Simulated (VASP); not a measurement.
# Al3B2Sb (P6_3/mmc) in VASP: single point with PBE

Aim: the single point of Al3B2Sb with PBE.

Everything below comes from runs of VASP 6.6.1. Logs are shortened: lines on timing, memory, paths and dates and some standing lists are left out, and cuts for length are marked.

### Step 1. The cell of the first run

It takes space group P6_3/mmc (No. 194, hexagonal). The conventional cell has a = 3.423 Å, b = 3.423 Å, c = 18.013 Å, α = 90.00°, β = 90.00°, γ = 120.00°. Al (site symmetry 3m) has 3 B at 2.16 Å and 3 Al at 2.86 Å within 2.9 Å. Al (site symmetry -3m) has 6 B at 2.31 Å and 6 Al at 2.86 Å within 3.1 Å. B (site symmetry 3m) has 6 Al at 2.16 to 2.31 Å within 2.9 Å. Within 4.1 Å of Sb (site symmetry -6m2) lie 6 Al at 3.13 Å and 6 Sb at 3.42 Å and 6 B at 3.85 Å.

### Step 2. Single point, PBE

The input, INCAR:

```
SYSTEM = Al3B2Sb
PREC     = Accurate       ! precision mode
ENCUT    = 500            ! plane-wave cutoff, eV
EDIFF    = 1E-6           ! SCF threshold, eV
ISMEAR   = 0              ! smearing method
SIGMA    = 0.2            ! smearing width, eV
LREAL    = .FALSE.        ! projectors in reciprocal space
LASPH    = .TRUE.         ! aspherical terms in the spheres
NELM     = 120            ! most SCF steps
ALGO     = Normal         ! electronic algorithm
ISIF     = 2              ! what is computed and relaxed
LWAVE    = .FALSE.        ! write WAVECAR
LCHARG   = .TRUE.         ! write CHGCAR
GGA      = PE             ! functional
LELF     = .TRUE.         ! ELF
LVHAR    = .TRUE.       
NBANDS   = 32             ! bands
GGA_COMPAT= .FALSE.
```

The input, KPOINTS:

```
Automatic mesh
0
G
  6 6 1
  0 0 0
```

The input, POSCAR:

```
Al3B2Sb
1.0
    3.4232487455      0.0000000000      0.0000000000
   -1.7116243728      2.9646203771      0.0000000000
    0.0000000000      0.0000000000     18.0125038287
Al B Sb
6 4 2
Direct
    0.3333333333      0.6666666667      0.1149068070
    0.6666666667      0.3333333333      0.8850931930
    0.0000000000      0.0000000000      0.0000000000
    0.3333333333      0.6666666667      0.3850931930
    0.6666666667      0.3333333333      0.6149068070
    0.0000000000      0.0000000000      0.5000000000
    0.6666666667      0.3333333333      0.0662817090
    0.3333333333      0.6666666667      0.9337182910
    0.6666666667      0.3333333333      0.4337182910
    0.3333333333      0.6666666667      0.5662817090
    0.0000000000      0.0000000000      0.2500000000
    0.0000000000      0.0000000000      0.7500000000
```

Potentials or basis: VASP PAW PBE potentials, release 64 (Al, B, Sb).

Run with:

```sh
> cat potpaw_PBE.64/Al/POTCAR potpaw_PBE.64/B/POTCAR potpaw_PBE.64/Sb/POTCAR > POTCAR
> mpirun -np 1 vasp_std > vasp.out
```

OUTCAR:

```text
SYSTEM = Al3B2Sb
   PREC = Accurate
   ENCUT = 500
   EDIFF = 1E-6
   ISMEAR = 0
   LREAL = .FALSE.
   LASPH = .TRUE.
   NELM = 120
   ISIF = 2
   GGA = PE

 ion  position               nearest neighbor table
   1  0.333  0.667  0.115-   7 2.16   7 2.16   7 2.16   3 2.86   3 2.86   3 2.86  11 3.13  11 3.13
                            11 3.13
   2  0.667  0.333  0.885-   8 2.16   8 2.16   8 2.16   3 2.86   3 2.86   3 2.86  12 3.13  12 3.13
                            12 3.13
   3  0.000  0.000  0.000-   7 2.31   8 2.31   7 2.31   8 2.31   7 2.31   8 2.31   1 2.86   2 2.86
                             1 2.86   2 2.86   2 2.86   1 2.86
   4  0.333  0.667  0.385-   9 2.16   9 2.16   9 2.16   6 2.86   6 2.86   6 2.86  11 3.13  11 3.13
                            11 3.13
   5  0.667  0.333  0.615-  10 2.16  10 2.16  10 2.16   6 2.86   6 2.86   6 2.86  12 3.13  12 3.13
                            12 3.13
   6  0.000  0.000  0.500-   9 2.31  10 2.31   9 2.31  10 2.31   9 2.31  10 2.31   4 2.86   5 2.86
                             4 2.86   5 2.86   5 2.86   4 2.86
   7  0.667  0.333  0.066-   1 2.16   1 2.16   1 2.16   3 2.31   3 2.31   3 2.31
   8  0.333  0.667  0.934-   2 2.16   2 2.16   2 2.16   3 2.31   3 2.31   3 2.31
   9  0.667  0.333  0.434-   4 2.16   4 2.16   4 2.16   6 2.31   6 2.31   6 2.31
  10  0.333  0.667  0.566-   5 2.16   5 2.16   5 2.16   6 2.31   6 2.31   6 2.31
  11  0.000  0.000  0.250-   1 3.13   4 3.13   1 3.13   4 3.13   1 3.13   4 3.13
  12  0.000  0.000  0.750-   2 3.13   5 3.13   2 3.13   5 3.13   2 3.13   5 3.13

  LATTYP: Found a hexagonal cell.
 ALAT       =     3.4232487455
 C/A-ratio  =     5.2618156517

  Lattice vectors:

 A1 = (   3.4232487455,   0.0000000000,   0.0000000000)
 A2 = (  -1.7116243728,   2.9646203771,   0.0000000000)
 A3 = (   0.0000000000,   0.0000000000,  18.0125038287)

Analysis of symmetry for initial positions (statically):
=====================================================================
 Subroutine PRICEL returns:
 Original cell was already a primitive cell.

 Routine SETGRP: Setting up the symmetry group for a
 hexagonal supercell.

 Subroutine GETGRP returns: Found 24 space group operations
 (whereof 12 operations were pure point group operations)
 out of a pool of 24 trial point group operations.

The static configuration has the point symmetry D_3d.
 The point group associated with its full space group is D_6h.

Analysis of symmetry for dynamics (positions and initial velocities):
=====================================================================
 Subroutine PRICEL returns:
 Original cell was already a primitive cell.

 Routine SETGRP: Setting up the symmetry group for a
 hexagonal supercell.

 Subroutine GETGRP returns: Found 24 space group operations
 (whereof 12 operations were pure point group operations)
 out of a pool of 24 trial point group operations.

The dynamic configuration has the point symmetry D_3d.
 The point group associated with its full space group is D_6h.

 Subroutine INISYM returns: Found 24 space group operations
 (whereof 12 operations are pure point group operations),
 and found     1 'primitive' translations

----------------------------------------------------------------------------------------

                                     Primitive cell

  volume of cell :     182.8023

  direct lattice vectors                    reciprocal lattice vectors
     3.423248746  0.000000000  0.000000000     0.292120168  0.168655658  0.000000000
    -1.711624373  2.964620377  0.000000000     0.000000000  0.337311316  0.000000000
     0.000000000  0.000000000 18.012503829     0.000000000  0.000000000  0.055516990

  length of vectors
     3.423248746  3.423248746 18.012503829     0.337311316  0.337311316  0.055516990

  position of ions in fractional coordinates (direct lattice)
     0.333333333  0.666666667  0.114906807
     0.666666667  0.333333333  0.885093193
     0.000000000  0.000000000  0.000000000
     0.333333333  0.666666667  0.385093193
     0.666666667  0.333333333  0.614906807
     0.000000000  0.000000000  0.500000000
     0.666666667  0.333333333  0.066281709
     0.333333333  0.666666667  0.933718291
     0.666666667  0.333333333  0.433718291
     0.333333333  0.666666667  0.566281709
     0.000000000  0.000000000  0.250000000
     0.000000000  0.000000000  0.750000000

  ion indices of the primitive-cell ions
   primitive index   ion index
                 1           1
                 2           2
                 3           3
                 4           4
                 5           5
                 6           6
                 7           7
                 8           8
                 9           9
                10          10
                11          11
                12          12

----------------------------------------------------------------------------------------

 KPOINTS: Automatic mesh

Automatic generation of k-mesh.
 Grid dimensions read from file:
 generate k-points for:    6    6    1

 Generating k-lattice:

  Cartesian coordinates                     Fractional coordinates (reciprocal lattice)
     0.048686695  0.028109276  0.000000000     0.166666667  0.000000000  0.000000000
     0.000000000  0.056218553  0.000000000     0.000000000  0.166666667  0.000000000
     0.000000000  0.000000000  0.055516990     0.000000000  0.000000000  1.000000000

  Length of vectors
     0.056218553  0.056218553  0.055516990

  Shift w.r.t. Gamma in fractional coordinates (k-lattice)
     0.000000000  0.000000000  0.000000000

 Subroutine IBZKPT returns following result:
 ===========================================

 Found      7 irreducible k-points:

 Following reciprocal coordinates:
            Coordinates               Weight
  0.000000  0.000000  0.000000      1.000000
  0.166667  0.000000  0.000000      6.000000
  0.333333  0.000000  0.000000      6.000000
  0.500000  0.000000  0.000000      3.000000
  0.166667  0.166667  0.000000      6.000000
  0.333333  0.166667  0.000000     12.000000
  0.333333  0.333333  0.000000      2.000000
   k-points           NKPTS =      7   k-points in BZ     NKDIM =      7   number of bands    NBANDS=     32
   number of dos      NEDOS =    301   number of ions     NIONS =     12
   total plane-waves  NPLWV = 109760
   dimension x,y,z NGX =    28 NGY =   28 NGZ =  140
   dimension x,y,z NGXF=    56 NGYF=   56 NGZF=  280
   ions per type =               6   4   2
   NGX,Y,Z   is equivalent  to a cutoff of  13.60, 13.60, 12.92 a.u.
   NGXF,Y,Z  is equivalent  to a cutoff of  27.20, 27.20, 25.84 a.u.
 SYSTEM =  Al3B2Sb
   PREC   = accura    normal or accurate (medium, high low for compatibility)
   ISTART =      0    job   : 0-new  1-cont  2-samecut
   ICHARG =      2    charge: 1-file 2-atom 10-const
   ISPIN  =      1    spin polarized calculation?
   LNONCOLLINEAR =      F non collinear calculations
   LSORBIT =      F    spin-orbit coupling
   LASPH  =      T    aspherical Exc in radial PAW
   ENCUT  =  500.0 eV  36.75 Ry    6.06 a.u.   6.24  6.24 32.84*2*pi/ulx,y,z
   NELM   =    120;   NELMIN=  2; NELMDL= -5     # of ELM steps
   EDIFF  = 0.1E-05   stopping-criterion for ELM
   LREAL  =      F    real-space projection
   EDIFFG = 0.1E-04   stopping-criterion for IOM
   NSW    =      0    number of steps for IOM
   IBRION =     -1    ionic relax: 0-MD 1-quasi-New 2-CG
   NFREE  =      0    steps in history (QN), initial steepest desc. (CG)
   ISIF   =      2    stress and relaxation
   ISYM   =      2    0-nonsym 1-usesym 2-fastsym
   POTIM  = 0.5000    time-step for ionic-motion
   TEBEG  =    0.0;   TEEND  =   0.0 temperature during run
   PSTRESS=    0.0 pullay stress
   NELECT =      40.0000    total number of electrons
   NUPDOWN=      -1.0000    fix difference up-down
   EMIN   =  10.00;   EMAX   =-10.00  energy-range for DOS
   EFERMI =   0.00;   METHOD = LEGACY
   ISMEAR =     0;   SIGMA  =   0.20  broadening in eV -4-tet -1-fermi 0-gaus
   EFERMI_NEDOS =   21; number of points for ismear=-14 and -15
   IALGO  =     38    algorithm
   IMIX   =      4    mixing-type and parameters
     AMIX     =   0.40;   BMIX     =  1.00
     AMIX_MAG =   1.60;   BMIX_MAG =  1.00
  volume/ion in A,a.u.               =      15.23       102.80
  Fermi-wavevector in a.u.,A,eV,Ry     =   0.986509  1.864231 13.241184  0.973200
  Thomas-Fermi vector in A             =   2.117895
   LORBIT       =      0    0 simple, 1 ext, 2 COOP (PROOUT), +10 PAW based schemes
   GGA     = PE    functional components
   LHFCALC =     F    Hartree Fock is set to
   AEXX    =    0.0000 exact exchange contribution
   IVDW    =     0    specifies the selected vdW correction
   LEPSILON=     F    determine dielectric tensor
   LRPA    =     F    only Hartree local field effects (RPA)
 non-spin polarized calculation
 Gauss-broadening in eV      SIGMA  =   0.20
  energy-cutoff  :      500.00
  volume of cell :      182.80
 maximum number of plane-waves:      4685
 NGX is ok and might be reduce to    28

 number of electron      39.9999999 magnetization

 Free energy of the ion-electron system (eV)
  ---------------------------------------------------
  ext. energy  EPLUGINS =         0.00000000
  ---------------------------------------------------
  free energy    TOTEN  =       -53.84664552 eV

  energy without entropy =      -53.76129184  energy(sigma->0) =      -53.80396868

 E-fermi :   7.2454     XC(G=0): -10.4132

 val. band max:        7.1982871929   @ k =   0.3333   0.0000   0.0000
 cond. band min:       7.2916067024   @ k =   0.3333   0.3333   0.0000
 fundamental gap:      0.0933195095
 Fermi energy:         7.2454170907

 k-point     1 :       0.0000    0.0000    0.0000
  band No.  band energies     occupation
      1      -4.7510      2.00000
      2      -4.3938      2.00000
      3      -4.3339      2.00000
      4      -3.6320      2.00000
      5      -2.4134      2.00000
      6      -1.6229      2.00000
[... 234 lines left out ...]
     31      12.5666      0.00000
     32      12.5667      0.00000

------------------------ aborting loop because EDIFF is reached ----------------------------------------

  FORCE on cell =-STRESS in cart. coord.  units (eV):
  Direction    XX          YY          ZZ          XY          YZ          ZX
  --------------------------------------------------------------------------------------
  -------------------------------------------------------------------------------------
  Total        0.2570315      0.2570315      0.1859359     -0.0000000      0.0000000      0.0000000
  in kB        2.2527616      2.2527616      1.6296420     -0.0000000      0.0000000      0.0000000
  external PRESSURE =       2.0450551 kB  Pullay stress =       0.0000000 kB

 VOLUME and BASIS-vectors are now :
 -----------------------------------------------------------------------------
  energy-cutoff  :      500.00
  volume of cell :      182.80
      direct lattice vectors                 reciprocal lattice vectors
     3.423248746  0.000000000  0.000000000     0.292120168  0.168655658  0.000000000
    -1.711624373  2.964620377  0.000000000     0.000000000  0.337311316  0.000000000
     0.000000000  0.000000000 18.012503829     0.000000000  0.000000000  0.055516990

 POSITION                                       TOTAL-FORCE (eV/Angst)
 -----------------------------------------------------------------------------------
     -0.00000      1.97641      2.06976         0.000000      0.000000      0.041462
      1.71162      0.98821     15.94274         0.000000      0.000000     -0.041462
      0.00000      0.00000      0.00000        -0.000000     -0.000000      0.000000
     -0.00000      1.97641      6.93649         0.000000      0.000000     -0.041462
      1.71162      0.98821     11.07601         0.000000     -0.000000      0.041462
      0.00000      0.00000      9.00625        -0.000000     -0.000000      0.000000
      1.71162      0.98821      1.19390         0.000000     -0.000000     -0.032934
     -0.00000      1.97641     16.81860        -0.000000      0.000000      0.032934
      1.71162      0.98821      7.81235         0.000000      0.000000      0.032934
     -0.00000      1.97641     10.20015        -0.000000     -0.000000     -0.032934
      0.00000      0.00000      4.50313        -0.000000     -0.000000      0.000000
      0.00000      0.00000     13.50938        -0.000000     -0.000000      0.000000
 -----------------------------------------------------------------------------------
    total drift:                               -0.000000     -0.000000      0.000000

  FREE ENERGIE OF THE ION-ELECTRON SYSTEM (eV)
  ---------------------------------------------------
  free  energy   TOTEN  =       -53.8466455188 eV

  energy  without entropy=      -53.7612918373  energy(sigma->0) =      -53.80396868
```

Run time: 59 s. Hardware: 1 thread of Intel Xeon 8481C, shared host; peak memory 0.32 GiB.

What came out:

```
Free energy            : -53.8466 eV
Pressure               : 0.2 GPa
Largest force          : 0.041 eV/Å
Band gap on the k mesh : zero (bands 20 and 21 overlap by 3.32 eV)
```

Forces on the atoms (eV/Å):
```
Al   0.000  0.000  0.041
Al   0.000  0.000 -0.041
Al   0.000  0.000  0.000
Al   0.000  0.000 -0.041
Al   0.000  0.000  0.041
Al   0.000  0.000  0.000
B    0.000  0.000 -0.033
B    0.000  0.000  0.033
B    0.000  0.000  0.033
B    0.000  0.000 -0.033
Sb   0.000  0.000  0.000
Sb   0.000  0.000  0.000
```

Levels at points of the mesh, in eV from the Fermi level:
```
           k point  band 17  band 18  band 19  band 20  band 21  band 22  band 23  band 24
(0.00, 0.00, 0.00)     1.14     1.15     1.15     2.08     3.95     3.95     3.96     3.96
(0.50, 0.00, 0.00)    -1.20    -1.19    -0.39    -0.32    -0.25    -0.10     1.43     1.66
```

Caveat: spin-orbit coupling is left out, which moves the levels of the heavy elements.

The gap in the log of VASP goes by the Fermi energy; the results here count the filled bands.